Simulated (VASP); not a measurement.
# Al16Ru15 (a cell with a defect) in VASP: settings compared, part 3 of 3

VASP 6.6.1. The steps go on from the part before.

## (5) Single point, PBE

INCAR

```
PREC = Accurate
ENCUT = 520
EDIFF = 1E-6
ISMEAR = 1
SIGMA = 0.1
LREAL = Auto
LASPH = True
NELM = 100
ALGO = Normal
ISIF = 2
LWAVE = False
LCHARG = False
GGA = PE
NBANDS = 150
LUSENCCL = False
```

KPOINTS

```
regular mesh
0
Gamma
  4 4 4
```

POSCAR

```
Al16Ru15
1.0
    0.0000000000      6.0068828200      6.0068828200
    6.0068828200      0.0000000000      6.0068828200
    6.0068828200      6.0068828200      0.0000000000
Al Ru
16 15
Direct
   -0.0014201400      0.0002964700      0.0022476500
    0.2504462200      0.2521708400      0.2466307300
   -0.0013108800      0.0003213000      0.4984148300
    0.2505659200      0.2522042700      0.7502774900
    0.0028948800      0.5001016700     -0.0016968500
    0.2462536800      0.7523358000      0.2505019100
   -0.0012770900      0.5040168700      0.4983685500
    0.2505762100      0.7483995900      0.7502637500
    0.4985017400      0.0046081300     -0.0017912500
    0.7507400100      0.2479573500      0.2504026500
    0.5023266100      0.0002963800      0.4984838800
    0.7467342200      0.2521456700      0.7503701400
    0.4985164800      0.5001808500     -0.0017774100
    0.7507163000      0.7523701000      0.2504684000
    0.4983963000      0.5001688800      0.5027220400
    0.7506109200      0.7523825800      0.7460694200
    0.1246150300      0.1262130800      0.1243435500
    0.3756009300      0.3772119900      0.3733798400
    0.3745532700      0.3762498600      0.8744315000
    0.1246068800      0.6262478000      0.1243248700
    0.3755410700      0.8753174600      0.3733949900
    0.1245251700      0.6262630100      0.6243685800
    0.3754475500      0.8753542400      0.8753037700
    0.6244875500      0.1262592400      0.1244391300
    0.8736220700      0.3771903400      0.3734708300
    0.6246166400      0.1262807200      0.6243061100
    0.8736762800      0.3771781700      0.8752596600
    0.6245820300      0.6262695000      0.1243672700
    0.8745493200      0.8762598300      0.3744115100
    0.6246690400      0.6261944200      0.6243097500
    0.8736825200      0.8752722400      0.8752913800
```

Potentials or basis: VASP PAW PBE potentials, release 64 (Al, Ru_pv).

Run with:

```
> cat potpaw_PBE.64/Al/POTCAR potpaw_PBE.64/Ru_pv/POTCAR > POTCAR
> mpirun -np 1 vasp_std > vasp.out
```

OUTCAR:

```text
PREC = Accurate
   ENCUT = 520
   EDIFF = 1E-6
   ISMEAR = 1
   LREAL = Auto
   LASPH = True
   NELM = 100
   ISIF = 2
   GGA = PE

 ion  position               nearest neighbor table
   1  0.999  0.000  0.002-  29 2.58  17 2.59  20 2.59  24 2.59  23 2.61  31 2.61  27 2.61  14 2.98
                            10 2.98   6 2.98  12 3.03   8 3.03   4 3.03
   2  0.250  0.252  0.247-  19 2.58  24 2.59  17 2.59  20 2.59  25 2.61  21 2.61  18 2.61   5 2.98
                             9 2.98  13 2.98   7 3.02   3 3.03  11 3.03
   3  0.999  0.000  0.498-  29 2.58  22 2.59  17 2.59  26 2.59  21 2.61  25 2.61  31 2.61   6 2.98
                            10 2.98  16 2.98   2 3.03   8 3.03  12 3.03
   4  0.251  0.252  0.750-  19 2.58  26 2.59  22 2.59  17 2.59  23 2.61  27 2.61  18 2.61  15 2.98
                             9 2.98   5 2.98  11 3.03   7 3.03   1 3.03
   5  0.003  0.500  0.998-  19 2.58  20 2.59  17 2.59  22 2.59  25 2.60  31 2.60  27 2.60  28 2.62
                             2 2.98   4 2.98   8 2.98  10 3.03  14 3.03  16 3.03
   6  0.246  0.752  0.251-  29 2.58  22 2.59  17 2.59  20 2.59  18 2.60  21 2.60  23 2.60  28 2.62
                             7 2.98   3 2.98   1 2.98  15 3.03  13 3.03   9 3.03
   7  0.999  0.504  0.498-  29 2.58  20 2.59  22 2.59  30 2.59  25 2.61  18 2.61  27 2.61   6 2.98
                            14 2.98  16 2.98   2 3.02   4 3.03  12 3.03
   8  0.251  0.748  0.750-  19 2.58  20 2.59  22 2.59  30 2.59  23 2.61  21 2.61  31 2.61  15 2.98
                            13 2.98   5 2.98  11 3.03   3 3.03   1 3.03
   9  0.499  0.005  0.998-  19 2.58  24 2.59  17 2.59  26 2.59  31 2.60  21 2.60  23 2.60  28 2.62
[... 31 lines left out ...]
  25  0.874  0.377  0.373-   5 2.60  14 2.60  10 2.60  15 2.60   2 2.61   7 2.61   3 2.61  12 2.61
                            28 2.99  30 3.00  26 3.00  20 3.00  17 3.00
  26  0.625  0.126  0.624-  15 2.59  16 2.59   9 2.59  10 2.59  12 2.59   4 2.59   3 2.59  11 2.59
                            29 3.00  25 3.00  18 3.00  31 3.00  19 3.00  23 3.00
  27  0.874  0.377  0.875-  10 2.60  13 2.60   5 2.60  16 2.60  12 2.61   1 2.61   4 2.61   7 2.61
                            28 2.99  22 3.00  30 3.00  17 3.00  24 3.00
  28  0.625  0.626  0.124-  16 2.62  13 2.62  10 2.62   5 2.62   6 2.62  14 2.62   9 2.62  15 2.62
                            18 2.99  21 2.99  31 2.99  25 2.99  23 2.99  27 2.99
  29  0.875  0.876  0.374-  16 2.58  14 2.58  10 2.58   6 2.58   1 2.58   3 2.58  11 2.58   7 2.58
                            26 3.00  22 3.00  30 3.00  17 3.00  24 3.00  20 3.00
  30  0.625  0.626  0.624-  14 2.59  15 2.59  16 2.59  13 2.59  12 2.59   7 2.59   8 2.59  11 2.59
                            25 3.00  29 3.00  27 3.00  21 3.00  19 3.00  23 3.00
[... 238 lines left out ...]
  ext. energy  EPLUGINS =         0.00000000
  ---------------------------------------------------
  free energy    TOTEN  =      -217.29556126 eV

  energy without entropy =     -217.30851626  energy(sigma->0) =     -217.29987959

 E-fermi :  10.1544     XC(G=0): -12.2473

 val. band max:       10.1542423341   @ k =   0.2500   0.2500   0.0000
 cond. band min:      10.1749453255   @ k =   0.2500  -0.2500   0.5000
 fundamental gap:      0.0207029914
 Fermi energy:        10.1543769148

 k-point     1 :       0.0000    0.0000    0.0000
  band No.  band energies     occupation
      1     -31.8510      2.00000
      2     -31.8509      2.00000
      3     -31.8509      2.00000
      4     -31.8131      2.00000
      5     -31.8131      2.00000
      6     -31.8130      2.00000
[... 3445 lines left out ...]
    140      12.3124      0.00000
    141      12.3140      0.00000

 [... further k-points ...]

 [bands above 141 left out]

------------------------ aborting loop because EDIFF is reached ----------------------------------------

  FORCE on cell =-STRESS in cart. coord.  units (eV):
  Direction    XX          YY          ZZ          XY          YZ          ZX
  --------------------------------------------------------------------------------------
  -------------------------------------------------------------------------------------
  Total       -1.9625322     -1.9671253     -1.9554724      0.0020116      0.0052404     -0.0037302
  in kB       -7.2535381     -7.2705144     -7.2274450      0.0074351      0.0193687     -0.0137869
  external PRESSURE =      -7.2504992 kB  Pullay stress =       0.0000000 kB

 VOLUME and BASIS-vectors are now :
 -----------------------------------------------------------------------------
  energy-cutoff  :      520.00
  volume of cell :      433.49
      direct lattice vectors                 reciprocal lattice vectors
     0.000000000  6.006882820  6.006882820    -0.083237848  0.083237848  0.083237848
     6.006882820  0.000000000  6.006882820     0.083237848 -0.083237848  0.083237848
     6.006882820  6.006882820  0.000000000     0.083237848  0.083237848 -0.083237848

 POSITION                                       TOTAL-FORCE (eV/Angst)
 -----------------------------------------------------------------------------------
      0.01528      6.01185      6.00013        -0.074563     -0.075426      0.074693
      2.99624      2.98588      3.01916         0.073214      0.073786     -0.072140
      2.99585      8.99293      6.00094         0.073935      0.072536      0.072892
      6.02179      6.01195      3.02008        -0.074313     -0.074606     -0.074148
      9.00074      6.01408      3.02144         0.114331     -0.115463     -0.113944
      6.02393      2.98395      5.99841        -0.115443      0.113912      0.113918
[... 23 lines left out ...]
      7.51163      7.50247      7.51379         0.004046     -0.001287     -0.001873
     10.51543     10.50588     10.50577         0.002005     -0.000543      0.287600
 -----------------------------------------------------------------------------------
    total drift:                               -0.017768      0.032166     -0.028182

  FREE ENERGIE OF THE ION-ELECTRON SYSTEM (eV)
  ---------------------------------------------------
  free  energy   TOTEN  =      -217.2955612556 eV

  energy  without entropy=     -217.3085162557  energy(sigma->0) =     -217.29987959
```

stdout:

```text
Offloading initialized ...    1 GPUs detected
 POSCAR found type information on POSCAR AlRu
 POSCAR found :  2 types and      31 ions
 scaLAPACK will be used selectively (only on CPU)
 LDA part: xc-table for (Slater+PW92), standard interpolation
 POSCAR, INCAR and KPOINTS ok, starting setup
 FFT: planning ... GRIDC
 FFT: planning ... GRID_SOFT
 FFT: planning ... GRID
 WAVECAR not read
 entering main loop
```

Wall time 18 min (1 × NVIDIA H100 80GB with 1 thread of AMD EPYC 7R13 (Zen 3), shared host); peak memory 2.5 GiB.

Results:

```yaml
Free_energy: -217.2956 eV
Pressure: -0.7 GPa
Largest_force: 0.292 eV/Å
Band_gap_on_the_k_mesh: zero (bands 129 and 130 overlap by 0.54 eV)
```

Forces on the atoms (eV/Å):
```
Al  -0.075 -0.075  0.075
Al   0.073  0.074 -0.072
Al   0.074  0.073  0.073
Al  -0.074 -0.075 -0.074
Al   0.114 -0.115 -0.114
Al  -0.115  0.114  0.114
Al  -0.072  0.075 -0.073
Al   0.075 -0.075  0.075
Al  -0.116  0.115 -0.117
Al   0.115 -0.115  0.115
Al   0.074 -0.072 -0.073
Al  -0.075  0.074  0.074
Al   0.114  0.113  0.113
Al  -0.116 -0.114 -0.115
Al  -0.115 -0.111  0.116
Al   0.114  0.117 -0.116
Ru   0.001  0.000  0.000
Ru   0.001 -0.002 -0.292
Ru  -0.002 -0.001  0.001
Ru   0.001  0.001  0.000
Ru   0.288  0.001 -0.001
Ru   0.001  0.002  0.000
Ru   0.000 -0.285  0.001
Ru  -0.002  0.001  0.004
Ru   0.000  0.285  0.000
Ru   0.000  0.000 -0.002
Ru  -0.286  0.000  0.001
Ru  -0.001 -0.001  0.001
Ru  -0.001  0.000  0.000
Ru   0.004 -0.001 -0.002
Ru   0.002 -0.001  0.288
```

Levels at points of the mesh, in eV from the Fermi level:
| k point | band 127 | band 128 | band 129 | band 130 | band 131 | band 132 |
| --- | --- | --- | --- | --- | --- | --- |
| (0.00, 0.00, 0.00) | -1.12 | -0.08 | -0.08 | -0.08 | 0.27 | 0.27 |
| (0.50, 0.00, 0.00) | -0.37 | -0.24 | -0.23 | -0.23 | -0.19 | -0.19 |
| (0.00, 0.50, 0.00) | -0.37 | -0.24 | -0.23 | -0.23 | -0.19 | -0.19 |
| (0.00, 0.00, 0.50) | -0.37 | -0.24 | -0.23 | -0.23 | -0.19 | -0.19 |
| (0.50, 0.50, 0.50) | -0.37 | -0.24 | -0.23 | -0.23 | -0.19 | -0.19 |
| (0.50, 0.50, 0.00) | -0.04 | 0.23 | 0.31 | 0.52 | 0.52 | 0.59 |
| (0.00, 0.50, 0.50) | -0.04 | 0.23 | 0.31 | 0.52 | 0.52 | 0.59 |
| (0.50, 0.00, 0.50) | -0.04 | 0.23 | 0.31 | 0.52 | 0.52 | 0.59 |

## (6) Relaxation of the atoms, PBE

INCAR

```
  ALGO = Normal
  EDIFF = 1E-6
  EDIFFG = -0.02
  ENCUT = 520
  GGA = PE
  IBRION = 2
  ISIF = 2
  ISMEAR = 1
  LASPH = T
  LCHARG = F
  LREAL = Auto
  LUSENCCL = F
  LWAVE = F
  NELM = 100
  NSW = 90
  PREC = Accurate
  SIGMA = 0.1
```

KPOINTS

```
k-points
0
Gamma
  2 2 2
```

POSCAR

```
Al16Ru15
1.0
    0.0000000000      6.0068828200      6.0068828200
    6.0068828200      0.0000000000      6.0068828200
    6.0068828200      6.0068828200      0.0000000000
Al Ru
16 15
Direct
    0.0013917100      0.0014604600      0.0006760200
    0.2500000000      0.2500000000      0.2500000000
    0.0013930300      0.0014550400      0.4964343600
    0.2500000000      0.2500000000      0.7500000000
    0.0014669500      0.4970579400      0.0007781800
    0.2494302500      0.7531506200      0.2487263200
    0.0000000000      0.5000000000      0.5000000000
    0.2535579900      0.7493129400      0.7485860300
    0.4970800200      0.0014843100      0.0007459900
    0.7532063200      0.2494384900      0.2486860300
    0.5000000000      0.0000000000      0.5000000000
    0.7493007800      0.2535186400      0.7485992500
    0.5013050400      0.5013385100     -0.0032102300
    0.7492452300      0.7492932400      0.2529284900
    0.5012676200      0.5012921800      0.5005461700
    0.7492347400      0.7492799200      0.7485314200
    0.1253414500      0.1252729000      0.1246610200
    0.3750000000      0.3750000000      0.3750000000
    0.3753670400      0.3753979100      0.8746215600
    0.1244932700      0.6262006700      0.1238177500
    0.3753261800      0.8753696200      0.3746680900
    0.1244648700      0.6262208000      0.6255295300
    0.3753400900      0.8753903300      0.8746591600
    0.6261391900      0.1245410300      0.1238576600
    0.8753307600      0.3753842500      0.3746655300
    0.6261658900      0.1245191200      0.6254833900
    0.8753325000      0.3753870700      0.8746739900
    0.6262195400      0.6262377800      0.1237774300
    0.8753777600      0.8753803000      0.3746258100
    0.6253359800      0.6252478800      0.6246740000
    0.8753313000      0.8753478300      0.8746561000
```

Potentials or basis: VASP PAW PBE potentials, release 64 (Al, Ru_pv).

Run with:

```
> cat potpaw_PBE.64/Al/POTCAR potpaw_PBE.64/Ru_pv/POTCAR > POTCAR
> mpirun -np 1 vasp_std > vasp.out
```

Run time: 19 min. Hardware: 1 × NVIDIA H100 80GB with 1 thread of AMD EPYC 7R13 (Zen 3), shared host; peak memory 1.7 GiB.

The run converged. Its results:

```yaml
Free_energy: -217.8255 eV
Energy_gained_by_relaxing: 1.7 meV/atom
Ionic_steps: 6
Pressure_after_relaxing: -1.0 GPa
Largest_force_after_relaxing: 0.011 eV/Å
Band_gap_on_the_k_mesh: zero (bands 129 and 130 overlap by 0.52 eV)
```

Forces in eV/Å, atoms in the order of the input:
```
Al   0.000  0.000  0.006
Al  -0.005 -0.005 -0.008
Al   0.000  0.001  0.006
Al   0.005  0.006 -0.008
Al   0.000  0.000  0.004
Al  -0.001  0.001 -0.003
Al   0.006 -0.006 -0.008
Al   0.000  0.000  0.006
Al   0.000 -0.001  0.003
Al   0.001 -0.001 -0.003
Al  -0.005  0.005 -0.008
Al   0.000  0.000  0.006
Al   0.001  0.001 -0.003
Al   0.000  0.000  0.004
Al  -0.001 -0.001 -0.003
Al   0.000  0.000  0.004
Ru   0.000  0.000 -0.002
Ru   0.000  0.000 -0.004
Ru   0.000  0.000  0.004
Ru   0.000  0.003  0.001
Ru  -0.003  0.000  0.000
Ru  -0.003  0.000  0.001
Ru   0.000  0.003  0.000
Ru   0.002  0.000  0.000
Ru   0.000 -0.003  0.000
Ru   0.000 -0.002  0.001
Ru   0.002  0.000  0.000
Ru   0.000  0.000 -0.001
Ru   0.000  0.000  0.004
Ru   0.001  0.000 -0.002
Ru   0.000  0.001  0.005
```

The path:
```tsv
step	energy change (eV)	largest force (eV/Å)	pressure (GPa)
1	0.0000	0.2808	-1.14
2	-0.0395	0.1296	-1.11
3	-0.0498	0.0884	-1.05
4	-0.0526	0.0390	-1.02
5	-0.0529	0.0265	-1.00
6	-0.0532	0.0115	-0.99
```

Final structure:
```yaml
crystal:
  lattice:
    - [0.00000, 6.00688, 6.00688]
    - [6.00688, 0.00000, 6.00688]
    - [6.00688, 6.00688, 0.00000]
  atoms:
    - { symbol: Al, position: [0.99948, 0.99951, 0.00230] }
    - { symbol: Al, position: [0.25140, 0.25143, 0.24699] }
    - { symbol: Al, position: [0.99948, 0.99952, 0.49869] }
    - { symbol: Al, position: [0.25141, 0.25144, 0.75016] }
    - { symbol: Al, position: [0.00361, 0.49927, 0.99857] }
    - { symbol: Al, position: [0.24710, 0.75169, 0.25062] }
    - { symbol: Al, position: [0.99984, 0.50301, 0.49859] }
    - { symbol: Al, position: [0.25131, 0.74771, 0.75051] }
    - { symbol: Al, position: [0.49929, 0.00363, 0.99856] }
    - { symbol: Al, position: [0.75171, 0.24711, 0.25060] }
    - { symbol: Al, position: [0.50300, 0.99982, 0.49860] }
    - { symbol: Al, position: [0.74769, 0.25129, 0.75052] }
    - { symbol: Al, position: [0.49939, 0.49942, 0.99829] }
    - { symbol: Al, position: [0.75144, 0.75147, 0.25071] }
    - { symbol: Al, position: [0.49938, 0.49941, 0.50290] }
    - { symbol: Al, position: [0.75142, 0.75146, 0.74638] }
    - { symbol: Ru, position: [0.12552, 0.12551, 0.12448] }
    - { symbol: Ru, position: [0.37657, 0.37657, 0.37342] }
    - { symbol: Ru, position: [0.37534, 0.37536, 0.87465] }
    - { symbol: Ru, position: [0.12541, 0.62548, 0.12454] }
    - { symbol: Ru, position: [0.37627, 0.87460, 0.37372] }
    - { symbol: Ru, position: [0.12540, 0.62549, 0.62460] }
    - { symbol: Ru, position: [0.37627, 0.87460, 0.87543] }
    - { symbol: Ru, position: [0.62545, 0.12544, 0.12455] }
    - { symbol: Ru, position: [0.87456, 0.37630, 0.37373] }
    - { symbol: Ru, position: [0.62545, 0.12543, 0.62459] }
    - { symbol: Ru, position: [0.87457, 0.37630, 0.87543] }
    - { symbol: Ru, position: [0.62540, 0.62542, 0.12459] }
    - { symbol: Ru, position: [0.87535, 0.87535, 0.37465] }
    - { symbol: Ru, position: [0.62552, 0.62550, 0.62448] }
    - { symbol: Ru, position: [0.87444, 0.87444, 0.87556] }
```

Levels at points of the mesh, in eV from the Fermi level:
```
           k point  band 126  band 127  band 128  band 129  band 130  band 131  band 132  band 133
(0.00, 0.00, 0.00)     -1.03     -1.00      0.03      0.04      0.04      0.45      0.45      0.45
(0.50, 0.00, 0.00)     -0.18     -0.18     -0.10     -0.10     -0.10     -0.03     -0.03      0.29
(0.00, 0.50, 0.00)     -0.18     -0.18     -0.10     -0.10     -0.10     -0.03     -0.03      0.29
(0.00, 0.00, 0.50)     -0.18     -0.18     -0.10     -0.10     -0.10     -0.03     -0.03      0.29
(0.50, 0.50, 0.50)     -0.18     -0.18     -0.10     -0.10     -0.10     -0.03     -0.03      0.29
(0.50, 0.50, 0.00)     -0.33      0.07      0.40      0.42      0.67      0.67      0.78      0.81
(0.00, 0.50, 0.50)     -0.33      0.07      0.40      0.42      0.67      0.67      0.78      0.81
(0.50, 0.00, 0.50)     -0.33      0.07      0.40      0.42      0.67      0.67      0.78      0.81
```

Caveat: the k points lie up to 0.45 Å⁻¹ apart, too coarse for converged energies and pressures of a metal.

## (7) Summary

```csv
task,level,cell,k mesh,gap on the mesh (eV),pressure (GPa),largest force (eV/Å)
single point,PBEsol,"as given, atomic positions A",2 × 2 × 2,none,-6.3,0.12
relaxation of the atoms,PBE,"atoms relaxed, atomic positions B",2 × 2 × 2,none,-1.0,-
single point,PBE,"as given, atomic positions C",4 × 4 × 4,none,-0.7,0.28
single point,PBE,"as given, atomic positions A",4 × 4 × 4,none,-0.7,0.29
relaxation of the atoms,PBE,"atoms relaxed, atomic positions D",2 × 2 × 2,none,-1.0,0.01
```

Alike in all rows: potentials or basis VASP PAW PBE potentials, release 64 (Al, Ru_pv); no spin polarisation; cutoff (eV) 520; smearing methfessel-paxton 0.1 eV.

Caveats: some runs use coarse meshes; the PAW data sets were made with another functional, which shifts forces and pressure a little (at least some runs).

Total energies depend on the potentials used, so only differences within one code and one set of settings carry meaning.

The gap in the log of VASP goes by the Fermi energy; the results here count the filled bands.